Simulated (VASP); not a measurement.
# Te: single point with PBE

Te:

```
CELL_PARAMETERS angstrom
-3.19068 3.19068 1.58048
3.19068 -3.19068 1.58048
3.19068 3.19068 -1.58048
ATOMIC_POSITIONS crystal
Te 0.62500 0.87500 0.75000
Te 0.37500 0.12500 0.25000
```

- Program: VASP 6.6.1
- Task: single point
- Functional: PBE
- Potentials or basis: VASP PAW PBE potentials, release 64 (Te)
- Cutoff: 520 eV
- k mesh: 15 × 15 × 15
- Occupations: fermi-dirac, width 0.08 eV
- Spin: no spin polarisation
- Dipole correction: no
- k mesh for the DOS: 23 × 23 × 23
- Occupations for the DOS: tetrahedron
- Further INCAR settings: ALGO = Normal; EDIFF = 1e-06; NBANDS = 13

```
Valence electrons inside the program's atomic spheres : Te 3.25
```

Levels at points of the mesh, in eV from the Fermi level:
```
           k point  band 2  band 3  band 4  band 5  band 6  band 7  band 8  band 9  band 10  band 11
(0.00, 0.00, 0.00)  -10.33   -4.33   -4.33    0.92    0.92    2.16    2.66    2.72     6.23     6.26
```

Wall time 18 min on 1 thread of Oxide Virtual Turin-like Processor (shared host), peak memory 0.71 GiB.

Caveat: spin-orbit coupling is left out, which moves the levels of the heavy elements.
